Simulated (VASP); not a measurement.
Input of a VASP 6.6.1 run:

File INCAR:

```
ALGO = Normal
DIPOL = 0.5 0.5 0.500
EDIFF = 1E-6
ENCUT = 400
GGA = PE
GGA_COMPAT = False
IDIPOL = 3
ISIF = 2
ISMEAR = 0
IVDW = 12
LASPH = True
LCHARG = False
LDIPOL = True
LREAL = False
LWAVE = False
NBANDS = 20
NELM = 120
NELMDL = -8
PREC = Accurate
SIGMA = 0.1
```

Contents of KPOINTS:

```
k-points
0
Gamma
  15 15 1
```

File POSCAR:

```
SnTeSe
1.0
    3.6790427128      0.0000000000      0.0000000000
   -1.8395213564      3.1861444509      0.0000000000
    0.0000000000      0.0000000000     32.0000000000
Sn Se Te
1 1 1
Direct
    0.0000000000      0.0000000000      0.5076796408
    0.3333333333      0.6666666667      0.5602799932
    0.3333333333      0.6666666667      0.4320403659
```

Potentials or basis: VASP PAW PBE potentials, release 64 (Sn_d, Se, Te).

The run is started by

```console
$ cat potpaw_PBE.64/Sn_d/POTCAR potpaw_PBE.64/Se/POTCAR potpaw_PBE.64/Te/POTCAR > POTCAR
$ mpirun -np 1 vasp_std > vasp.out
```

Problem. What does it give for the band gap on the k mesh?

Solution. Zero (bands 13 and 14 overlap by 2.01 eV).

Problem. Predict the dispersion energy per atom.

Solution. -0.288 eV.

Forces in eV/Å, atoms in the order of the input:
```
Sn   0.000  0.000 -0.070
Se   0.000  0.000  0.031
Te   0.000  0.000  0.038
```

Caveat: spin-orbit coupling is left out, which moves the levels of the heavy elements.

Timing: the PBE+D3(BJ) single point behind this (3 atoms in its input) took 2.7 min on one MPI rank of AMD EPYC 7R13 (Zen 3). The host was shared with other jobs.
